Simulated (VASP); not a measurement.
# Fe2SiF4: single point with r2SCAN

The system is Fe2SiF4.

```
Fe Si F
1.0
     0.00000    4.26328    4.26328
     4.26328    0.00000    4.26328
     4.26328    4.26328    0.00000
Fe Si F
4 2 8
Direct
  0.62500 0.62500 0.62500
  0.12500 0.62500 0.62500
  0.62500 0.62500 0.12500
  0.62500 0.12500 0.62500
  0.00000 0.00000 0.00000
  0.25000 0.25000 0.25000
  0.36800 0.36800 0.36800
  0.35400 0.88200 0.88200
  0.36800 0.36800 0.89600
  0.88200 0.35400 0.88200
  0.89600 0.36800 0.36800
  0.88200 0.88200 0.88200
  0.36800 0.89600 0.36800
  0.88200 0.88200 0.35400
```

- Program: VASP 6.6.1
- Task: single point
- Functional: r2SCAN
- Potentials or basis: VASP PAW PBE potentials, release 64 (Fe, Si, F)
- Cutoff: 520 eV
- k mesh: 7 × 7 × 7
- Occupations: fermi-dirac, width 0.1 eV
- Spin: no spin polarisation
- Dipole correction: no
- Further INCAR settings: ALGO = Normal; EDIFF = 1e-07; NBANDS = 61

```yaml
Pressure: 15.9 GPa
Largest_force: 1.330 eV/Å
Band_gap_on_the_k_mesh: zero (band 48 reaches 7.17 eV, above the bottom of band 49 at 7.08 eV)
```

Forces on the atoms (eV/Å):
```
Fe   0.000  0.000  0.000
Fe   0.000  0.000  0.000
Fe   0.000  0.000  0.000
Fe   0.000  0.000  0.000
Si   0.000  0.000  0.000
Si   0.000  0.000  0.000
F    0.768  0.768  0.768
F   -0.768  0.768  0.768
F   -0.768 -0.768  0.768
F    0.768 -0.768  0.768
F    0.768 -0.768 -0.768
F   -0.768 -0.768 -0.768
F   -0.768  0.768 -0.768
F    0.768  0.768 -0.768
```

Levels at points of the mesh, in eV from the Fermi level:
```csv
k point,band 45,band 46,band 47,band 48,band 49,band 50
"(0.00, 0.00, 0.00)",-0.64,-0.64,0.04,0.04,0.04,0.11
```

Run time: 18 min on 1 thread of AMD EPYC 7R13 Processor (Zen 3) (shared host), peak memory 0.42 GiB.

Caveat: the PAW data sets were made with another functional, which shifts forces and pressure a little; the run has no spin polarisation; semilocal functionals often make such compounds metallic where correlation or magnetic order opens a gap, which also shifts bond lengths. With open d or f shells a metallic result of r2SCAN can be an artefact of self-interaction; +U or a hybrid may open a gap.
